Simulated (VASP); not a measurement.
Write the native input for VASP 6.6.1 that does the following.

* Task: single point
* Functional: PBE
* Potentials or basis: VASP PAW PBE potentials, release 64 (Mo_sv)
* Cutoff: 500 eV
* k mesh: 18 × 18 × 18
* Occupations: gaussian, width 0.1 eV
* Spin: no spin polarisation
* Dipole correction: no
* Further INCAR settings: ALGO = Normal; EDIFF = 1e-06; NBANDS = 13

The structure of Mo lies in POSCAR:

```
Mo
1.0
   -1.5802450012      1.5802450012      1.5802450012
    1.5802450012     -1.5802450012      1.5802450012
    1.5802450012      1.5802450012     -1.5802450012
Mo
1
Direct
    0.0000000000      0.0000000000      0.0000000000
```

One way to write it, as run:

INCAR

```
  ALGO = Normal
  EDIFF = 1E-6
  ENCUT = 500
  GGA = PE
  GGA_COMPAT = F
  ISIF = 2
  ISMEAR = 0
  LASPH = T
  LCHARG = F
  LREAL = F
  LWAVE = F
  NBANDS = 13
  NELM = 120
  PREC = Accurate
  SIGMA = 0.1
```

KPOINTS

```
k-points
0
Gamma
  18 18 18
```

Potentials or basis: VASP PAW PBE potentials, release 64 (Mo_sv).

Launch:

```sh
$ cat potpaw_PBE.64/Mo_sv/POTCAR > POTCAR
$ mpirun -np 1 vasp_std > vasp.out
```

It gave:

```json
{
  "Pressure": "0.5 GPa",
  "Band gap on the k mesh": "zero (bands 7 and 8 overlap by 5.27 eV)"
}
```

It took 20 s on 1 thread of Intel Xeon 8481C (shared host), peak memory 0.15 GiB.
